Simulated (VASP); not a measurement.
Input of a VASP 6.6.1 run:

The input INCAR:

```
SYSTEM = Al4N5
PREC     = Accurate       ! precision mode
ENCUT    = 520            ! plane-wave cutoff, eV
EDIFF    = 1E-6           ! SCF threshold, eV
ISMEAR   = 0              ! smearing method
SIGMA    = 0.05           ! smearing width, eV
LREAL    = .FALSE.        ! projectors in reciprocal space
LASPH    = .TRUE.         ! aspherical terms in the spheres
NELM     = 150            ! most SCF steps
ALGO     = Normal         ! electronic algorithm
ISIF     = 2              ! what is computed and relaxed
LWAVE    = .FALSE.        ! write WAVECAR
LCHARG   = .FALSE.        ! write CHGCAR
ISPIN    = 2              ! spin polarisation
MAGMOM   = 0 0 0 0 3 0 0 0 0 ! initial moments
LORBIT   = 11             ! projections on sites
LDIPOL   = .TRUE.       
IDIPOL   = 3            
DIPOL    = 0.5 0.5 0.364
IBRION   = 2              ! ionic algorithm
NSW      = 36             ! ionic steps
EDIFFG   = -0.025         ! ionic threshold
KPAR     = 4
```

The input KPOINTS:

```
Automatic mesh
0
G
  9 9 1
  0 0 0
```

Contents of POSCAR:

```
Al4N5
1.0
    3.0886572988      0.0000000000      0.0000000000
   -1.5443286494      2.6748556844      0.0000000000
    0.0000000000      0.0000000000     23.4285599647
N Al
5 4
Selective dynamics
Direct
    0.3333333333      0.6666666667      0.1707317909  F F F
    0.6666666667      0.3333333333      0.2762232416  F F F
    0.3333333333      0.6666666667      0.3839172223  F F F
    0.6666666667      0.3333333333      0.4877345309  F F F
    0.6666666667      1.3333333333      0.5494623585  F F T
    0.6666666667      0.3333333333      0.1956303232  F F F
    0.3333333333      0.6666666667      0.3011217740  F F F
    0.6666666667      0.3333333333      0.4041064593  F F F
    0.3333333333      0.6666666667      0.5091461013  F F F
```

Potentials or basis: VASP PAW LDA potentials, release 64 (N, Al).

Run with:

```console
$ cat potpaw_LDA.64/N/POTCAR potpaw_LDA.64/Al/POTCAR > POTCAR
$ mpirun -np 4 vasp_std > vasp.out
```

(1) Estimate the net moment.

(2) Estimate the energy gained by relaxing.

(3) Estimate the site moments.

Results:

(1) -0.54 μB per cell.

(2) 9.0 meV/atom.

(3) N -0.33, -0.02, -0.00, +0.00, +0.01; Al +0.00, -0.00 (each value once) μB.

Caveat: a moment this small can come from the mesh or the smearing.

The LDA relaxation behind this (9 atoms in its input) took 88 s on 4 MPI ranks of Intel Xeon 6975P-C (Granite Rapids). The host was shared with other jobs, which can slow a run.
